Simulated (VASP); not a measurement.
Write the native input for VASP 6.6.1 that does the following.

| Item | Value |
| --- | --- |
| Task | single point |
| Functional | r2SCAN |
| Potentials or basis | VASP PAW PBE potentials, release 64 (Cs_sv, H) |
| Cutoff | 550 eV |
| k mesh | 6 × 6 × 6 |
| Occupations | gaussian, width 0.01 eV |
| Spin | no spin polarisation |
| Dipole correction | no |
| Further INCAR settings | ALGO = Normal; EDIFF = 1e-06; NBANDS = 12 |

The system is CsH.

```xyz
2
Lattice="3.8184 0.0000 0.0000 0.0000 3.8184 0.0000 0.0000 0.0000 3.8375" Properties=species:S:1:pos:R:3 pbc="T T T"
Cs    0.0000    0.0000    0.0000
H     1.9092    1.9092    1.9188
```

This cell differs from its parent crystal: z stretched by +0.5 %, x and y held.

One way to write it, as run:

POSCAR

```
CsH
1.0
    3.8184085400      0.0000000000      0.0000000000
    0.0000000000      3.8184085400      0.0000000000
    0.0000000000      0.0000000000      3.8375005827
Cs H
1 1
Direct
    0.0000000000      0.0000000000      0.0000000000
    0.5000000000      0.5000000000      0.5000000000
```

INCAR.step1

```
PREC     = Accurate       # precision mode
ENCUT    = 550            # plane-wave cutoff, eV
ISMEAR   = 0              # smearing method
SIGMA    = 0.01           # smearing width, eV
LREAL    = False          # projectors in reciprocal space
LASPH    = True           # aspherical terms in the spheres
NELM     = 120            # most SCF steps
NBANDS   = 12             # bands
GGA      = PE             # functional
ALGO     = Normal         # electronic algorithm
EDIFF    = 1E-5           # SCF threshold, eV
LWAVE    = True           # write WAVECAR
LCHARG   = False          # write CHGCAR
GGA_COMPAT= False
```

INCAR.step2

```
PREC     = Accurate       # precision mode
ENCUT    = 550            # plane-wave cutoff, eV
EDIFF    = 1E-6           # SCF threshold, eV
ISMEAR   = 0              # smearing method
SIGMA    = 0.01           # smearing width, eV
LREAL    = False          # projectors in reciprocal space
LASPH    = True           # aspherical terms in the spheres
NELM     = 120            # most SCF steps
ALGO     = Normal         # electronic algorithm
ISIF     = 2              # what is computed and relaxed
LWAVE    = False          # write WAVECAR
LCHARG   = False          # write CHGCAR
METAGGA  = R2SCAN         # meta-GGA
LMIXTAU  = True         
NBANDS   = 12             # bands
ISTART   = 1            
GGA_COMPAT= False
```

KPOINTS

```
regular mesh
0
Gamma
  6 6 6
```

Potentials or basis: VASP PAW PBE potentials, release 64 (Cs_sv, H).

The run is started by

```bash
$ cat potpaw_PBE.64/Cs_sv/POTCAR potpaw_PBE.64/H/POTCAR > POTCAR
$ cp INCAR.step1 INCAR
$ mpirun -np 1 vasp_std > vasp.out
$ cp INCAR.step2 INCAR
$ mpirun -np 1 vasp_std > vasp.out
```

Results of the run:

- Pressure: 0.0 GPa
- Band gap on the k mesh: 3.13 eV

Caveat: the cell differs from its parent crystal (z stretched by +0.5 %, x and y held); the PAW data sets were made with another functional, which shifts forces and pressure a little; spin-orbit coupling is left out, which moves the levels of the heavy elements.

It took 88 s on 1 thread of Intel(R) Xeon(R) Processor (Emerald Rapids) (shared host), peak memory 0.18 GiB.
